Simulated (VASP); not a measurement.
# Ta4O (P4/mmm) in VASP: single point with PBE

Aim: the single point of Ta4O with PBE.

Everything below comes from runs of VASP 6.6.1. Logs are shortened: lines on timing, memory, paths and dates and some standing lists are left out, and cuts for length are marked.

### Step 1. The cell of the first run

The structure is tetragonal, space group P4/mmm (No. 123). The conventional cell has a = 3.257 Å, b = 3.257 Å, c = 7.409 Å, α = 90.00°, β = 90.00°, γ = 90.00°. Within 3.3 Å of Ta (site symmetry 4/mmm) lie 4 O at 2.30 Å and 12 Ta at 3.12 to 3.26 Å. Ta (site symmetry 4mm) has 1 O at 2.10 Å and 4 Ta at 2.81 Å within 2.9 Å. Ta (site symmetry 4/mmm) has 14 Ta at 2.81 to 3.70 Å within 3.8 Å. O (site symmetry 4/mmm) has 6 Ta at 2.10 to 2.30 Å within 2.8 Å.

### Step 2. Single point, PBE

Input file INCAR:

```
SYSTEM = Ta4O
  PREC = Accurate
  ENCUT = 600
  EDIFF = 1E-6
  ISMEAR = 1
  SIGMA = 0.05
  LREAL = .FALSE.
  LASPH = .TRUE.
  NELM = 120
  ALGO = Normal
  ISIF = 2
  LWAVE = .FALSE.
  LCHARG = .FALSE.
  GGA = PE
  NBANDS = 33
  GGA_COMPAT = .FALSE.
```

Input file KPOINTS:

```
regular mesh
0
G
  7 7 3
  0 0 0
```

Input file POSCAR:

```
Ta4O
1.0
    3.2574970000      0.0000000000      0.0000000000
    0.0000000000      3.2574970000      0.0000000000
    0.0000000000      0.0000000000      7.4093410000
Ta O
4 1
Direct
    0.0000000000      0.0000000000      0.5000000000
    0.5000000000      0.5000000000      0.7831580000
    0.5000000000      0.5000000000      0.2168420000
    0.0000000000      0.0000000000      0.0000000000
    0.5000000000      0.5000000000      0.5000000000
```

Potentials or basis: VASP PAW PBE potentials, release 64 (Ta_pv, O).

The run is started by

```console
> cat potpaw_PBE.64/Ta_pv/POTCAR potpaw_PBE.64/O/POTCAR > POTCAR
> mpirun -np 1 vasp_std > vasp.out
```

OUTCAR:

```text
SYSTEM = Ta4O
   PREC = Accurate
   ENCUT = 600
   EDIFF = 1E-6
   ISMEAR = 1
   LREAL = .FALSE.
   LASPH = .TRUE.
   NELM = 120
   ISIF = 2
   GGA = PE

 ion  position               nearest neighbor table
   1  0.000  0.000  0.500-   5 2.30   5 2.30   5 2.30   5 2.30   3 3.12   3 3.12   2 3.12   3 3.12
                             2 3.12   2 3.12   3 3.12   2 3.12
   2  0.500  0.500  0.783-   5 2.10   4 2.81   4 2.81   4 2.81   4 2.81   1 3.12   1 3.12   1 3.12
                             1 3.12   3 3.21
   3  0.500  0.500  0.217-   5 2.10   4 2.81   4 2.81   4 2.81   4 2.81   1 3.12   1 3.12   1 3.12
                             1 3.12   2 3.21
   4  0.000  0.000  0.000-   2 2.81   3 2.81   2 2.81   3 2.81   2 2.81   3 2.81   2 2.81   3 2.81

   5  0.500  0.500  0.500-   2 2.10   3 2.10   1 2.30   1 2.30   1 2.30   1 2.30

  LATTYP: Found a simple tetragonal cell.
 ALAT       =     3.2574970000
 C/A-ratio  =     2.2745503680

  Lattice vectors:

 A1 = (   3.2574970000,   0.0000000000,   0.0000000000)
 A2 = (   0.0000000000,   3.2574970000,   0.0000000000)
 A3 = (   0.0000000000,   0.0000000000,   7.4093410000)

Analysis of symmetry for initial positions (statically):
=====================================================================
 Subroutine PRICEL returns:
 Original cell was already a primitive cell.

 Routine SETGRP: Setting up the symmetry group for a
 simple tetragonal supercell.

 Subroutine GETGRP returns: Found 16 space group operations
 (whereof 16 operations were pure point group operations)
 out of a pool of 16 trial point group operations.

The static configuration has the point symmetry D_4h.

Analysis of symmetry for dynamics (positions and initial velocities):
=====================================================================
 Subroutine PRICEL returns:
 Original cell was already a primitive cell.

 Routine SETGRP: Setting up the symmetry group for a
 simple tetragonal supercell.

 Subroutine GETGRP returns: Found 16 space group operations
 (whereof 16 operations were pure point group operations)
 out of a pool of 16 trial point group operations.

The dynamic configuration has the point symmetry D_4h.

 Subroutine INISYM returns: Found 16 space group operations
 (whereof 16 operations are pure point group operations),
 and found     1 'primitive' translations

[... 95 lines left out ...]
   EDIFF  = 0.1E-05   stopping-criterion for ELM
   LREAL  =      F    real-space projection
   EDIFFG = 0.1E-04   stopping-criterion for IOM
   NSW    =      0    number of steps for IOM
   IBRION =     -1    ionic relax: 0-MD 1-quasi-New 2-CG
   NFREE  =      0    steps in history (QN), initial steepest desc. (CG)
   ISIF   =      2    stress and relaxation
   ISYM   =      2    0-nonsym 1-usesym 2-fastsym
   POTIM  = 0.5000    time-step for ionic-motion
   TEBEG  =    0.0;   TEEND  =   0.0 temperature during run
   PSTRESS=    0.0 pullay stress
   NELECT =      50.0000    total number of electrons
   NUPDOWN=      -1.0000    fix difference up-down
   EMIN   =  10.00;   EMAX   =-10.00  energy-range for DOS
   EFERMI =   0.00;   METHOD = LEGACY
   ISMEAR =     1;   SIGMA  =   0.05  broadening in eV -4-tet -1-fermi 0-gaus
   EFERMI_NEDOS =   21; number of points for ismear=-14 and -15
   IALGO  =     38    algorithm
   IMIX   =      4    mixing-type and parameters
     AMIX     =   0.40;   BMIX     =  1.00
     AMIX_MAG =   1.60;   BMIX_MAG =  1.00
  volume/ion in A,a.u.               =      15.72       106.11
  Fermi-wavevector in a.u.,A,eV,Ry     =   1.407826  2.660405 26.966391  1.981974
  Thomas-Fermi vector in A             =   2.530046
   LORBIT       =      0    0 simple, 1 ext, 2 COOP (PROOUT), +10 PAW based schemes
   GGA     = PE    functional components
   LHFCALC =     F    Hartree Fock is set to
   AEXX    =    0.0000 exact exchange contribution
   IVDW    =     0    specifies the selected vdW correction
   LEPSILON=     F    determine dielectric tensor
   LRPA    =     F    only Hartree local field effects (RPA)
 non-spin polarized calculation
 Methfessel and Paxton  Order N= 1 SIGMA  =   0.05
  energy-cutoff  :      600.00
  volume of cell :       78.62
 maximum number of plane-waves:      2653
 NGX is ok and might be reduce to    28

 number of electron      50.0000006 magnetization

 Free energy of the ion-electron system (eV)
  ---------------------------------------------------
  ext. energy  EPLUGINS =         0.00000000
  ---------------------------------------------------
  free energy    TOTEN  =       -55.12040974 eV

  energy without entropy =      -55.11927093  energy(sigma->0) =      -55.12003014

 E-fermi :   6.4053     XC(G=0): -12.5998

 val. band max:        6.3281819165   @ k =   0.2857   0.2857   0.0000
 cond. band min:       6.4106930672   @ k =   0.4286   0.0000   0.3333
 fundamental gap:      0.0825111506
 Fermi energy:         6.4052701666

 k-point     1 :       0.0000    0.0000    0.0000
  band No.  band energies     occupation
      1     -29.1633      2.00000
      2     -29.1633      2.00000
      3     -28.7892      2.00000
      4     -28.2226      2.00000
      5     -28.1013      2.00000
      6     -27.8947      2.00000
[... 709 lines left out ...]
     32      10.6219      0.00000
     33      10.7134      0.00000

------------------------ aborting loop because EDIFF is reached ----------------------------------------

  FORCE on cell =-STRESS in cart. coord.  units (eV):
  Direction    XX          YY          ZZ          XY          YZ          ZX
  --------------------------------------------------------------------------------------
  -------------------------------------------------------------------------------------
  Total       -0.2615200     -0.2615200     -0.5800580      0.0000000      0.0000000     -0.0000000
  in kB       -5.3292727     -5.3292727    -11.8204606      0.0000000      0.0000000     -0.0000000
  external PRESSURE =      -7.4930020 kB  Pullay stress =       0.0000000 kB

 VOLUME and BASIS-vectors are now :
 -----------------------------------------------------------------------------
  energy-cutoff  :      600.00
  volume of cell :       78.62
      direct lattice vectors                 reciprocal lattice vectors
     3.257497000  0.000000000  0.000000000     0.306984166  0.000000000  0.000000000
     0.000000000  3.257497000  0.000000000     0.000000000  0.306984166  0.000000000
     0.000000000  0.000000000  7.409341000     0.000000000  0.000000000  0.134964769

 POSITION                                       TOTAL-FORCE (eV/Angst)
 -----------------------------------------------------------------------------------
      0.00000      0.00000      3.70467         0.000000      0.000000      0.000000
      1.62875      1.62875      5.80268         0.000000      0.000000     -0.033123
      1.62875      1.62875      1.60666         0.000000     -0.000000      0.033123
      0.00000      0.00000      0.00000         0.000000      0.000000      0.000000
      1.62875      1.62875      3.70467         0.000000      0.000000      0.000000
 -----------------------------------------------------------------------------------
    total drift:                                0.000000      0.000000      0.000000

  FREE ENERGIE OF THE ION-ELECTRON SYSTEM (eV)
  ---------------------------------------------------
  free  energy   TOTEN  =       -55.1204097383 eV

  energy  without entropy=      -55.1192709310  energy(sigma->0) =      -55.12003014
```

OSZICAR:

```text
N       E                     dE             d eps       ncg     rms          rms(c)
DAV:   1     0.524418840158E+03    0.52442E+03   -0.30080E+04  1320   0.176E+03
DAV:   2    -0.312819015577E+02   -0.55570E+03   -0.53988E+03  1477   0.495E+02
DAV:   3    -0.590779096531E+02   -0.27796E+02   -0.27107E+02  1699   0.100E+02
DAV:   4    -0.596095912221E+02   -0.53168E+00   -0.52798E+00  1575   0.136E+01
DAV:   5    -0.596249353488E+02   -0.15344E-01   -0.15313E-01  1736   0.174E+00    0.299E+01
DAV:   6    -0.567584868366E+02    0.28664E+01   -0.28811E+01  1739   0.357E+01    0.149E+01
DAV:   7    -0.561071309033E+02    0.65136E+00   -0.19639E+01  1817   0.176E+01    0.106E+01
DAV:   8    -0.551472527858E+02    0.95988E+00   -0.36741E+00  1702   0.115E+01    0.280E+00
DAV:   9    -0.551204769951E+02    0.26776E-01   -0.38703E-01  1641   0.381E+00    0.732E-01
DAV:  10    -0.551204917346E+02   -0.14739E-04   -0.24274E-02  1619   0.102E+00    0.416E-01
DAV:  11    -0.551206072127E+02   -0.11548E-03   -0.48086E-03  1782   0.502E-01    0.944E-02
DAV:  12    -0.551204164009E+02    0.19081E-03   -0.11077E-03  1722   0.237E-01    0.424E-02
DAV:  13    -0.551204211396E+02   -0.47387E-05   -0.15891E-04  1734   0.764E-02    0.306E-02
DAV:  14    -0.551204104063E+02    0.10733E-04   -0.60591E-05  1783   0.488E-02    0.615E-03
DAV:  15    -0.551204097383E+02    0.66794E-06   -0.37629E-06  1414   0.117E-02
   1 F= -.55120410E+02 E0= -.55120030E+02  d E =-.113881E-02
```

It took 88 s on 1 thread of Intel Xeon (Emerald Rapids), shared host; peak memory 0.23 GiB.

Results:

```yaml
Free_energy: -55.1204 eV
Pressure: -0.7 GPa
Largest_force: 0.033 eV/Å
Band_gap_on_the_k_mesh: zero (bands 25 and 26 overlap by 0.64 eV)
```

Forces on the atoms (eV/Å):
```
Ta   0.000  0.000  0.000
Ta   0.000  0.000 -0.033
Ta   0.000  0.000  0.033
Ta   0.000  0.000  0.000
O    0.000  0.000  0.000
```

Levels at points of the mesh, in eV from the Fermi level:
| k point | band 23 | band 24 | band 25 | band 26 | band 27 | band 28 |
| --- | --- | --- | --- | --- | --- | --- |
| (0.00, 0.00, 0.00) | -0.44 | -0.44 | -0.20 | 0.53 | 1.04 | 1.04 |

Caveat: spin-orbit coupling is left out, which moves the levels of the heavy elements.

The gap in the log of VASP goes by the Fermi energy; the results here count the filled bands.